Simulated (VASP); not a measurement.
Wanted: the native input for a VASP 6.6.1 run.

- Task: relaxation of shape and atoms at fixed volume
- Functional: PBE
- Potentials or basis: VASP PAW PBE potentials, release 64 (Al, W_sv)
- Cutoff: 600 eV
- k mesh: 6 × 6 × 8
- Occupations: gaussian, width 0.1 eV
- Spin: no spin polarisation
- Dipole correction: no
- Further INCAR settings: ALGO = Fast; EDIFF = 1e-06; IBRION = 2; EDIFFG = -0.01; NSW = 50; ISIF = 4

The structure of Al6W lies in POSCAR:

```
Al6W
1.0
    5.5177702822      0.0000000000      0.0000000000
    0.0000000000      5.5177702822      0.0000000000
    0.0000000000      0.0000000000      3.6646717573
Al W
6 1
Direct
    0.7585886052      0.7585886052      0.0000000000
    0.2414113948      0.2414113948      0.0000000000
    0.2414113948      0.7585886052      0.0000000000
    0.7585886052      0.2414113948      0.0000000000
    0.5000000000      0.0000000000      0.5000000000
    0.0000000000      0.5000000000      0.5000000000
    0.5000000000      0.5000000000      0.5000000000
```

The input as run:

INCAR

```
SYSTEM = Al6W
PREC     = Accurate       ! precision mode
ENCUT    = 600            ! plane-wave cutoff, eV
EDIFF    = 1E-6           ! SCF threshold, eV
ISMEAR   = 0              ! smearing method
SIGMA    = 0.1            ! smearing width, eV
LREAL    = .FALSE.        ! projectors in reciprocal space
LASPH    = .TRUE.         ! aspherical terms in the spheres
NELM     = 100            ! most SCF steps
ALGO     = Fast           ! electronic algorithm
ISIF     = 4              ! what is computed and relaxed
LWAVE    = .FALSE.        ! write WAVECAR
LCHARG   = .FALSE.        ! write CHGCAR
GGA      = PE             ! functional
IBRION   = 2              ! ionic algorithm
NSW      = 50             ! ionic steps
EDIFFG   = -0.01          ! ionic threshold
```

KPOINTS

```
regular mesh
0
G
  6 6 8
  0 0 0
```

Potentials or basis: VASP PAW PBE potentials, release 64 (Al, W_sv).

Command:

```bash
$ cat potpaw_PBE.64/Al/POTCAR potpaw_PBE.64/W_sv/POTCAR > POTCAR
$ mpirun -np 1 vasp_std > vasp.out
```

It gave:

```yaml
Energy_gained_by_relaxing: 0.2 meV/atom
Ionic_steps: 5
Pressure_after_relaxing: 7.6 GPa
Largest_force_after_relaxing: 0.004 eV/Å
Band_gap_on_the_k_mesh: zero (bands 16 and 17 overlap by 1.92 eV)
```

Caveat: spin-orbit coupling is left out, which moves the levels of the heavy elements.

Wall time 2.6 min on 1 thread of Intel(R) Xeon(R) 6975P-C (Granite Rapids), on a shared host, peak memory 0.34 GiB.
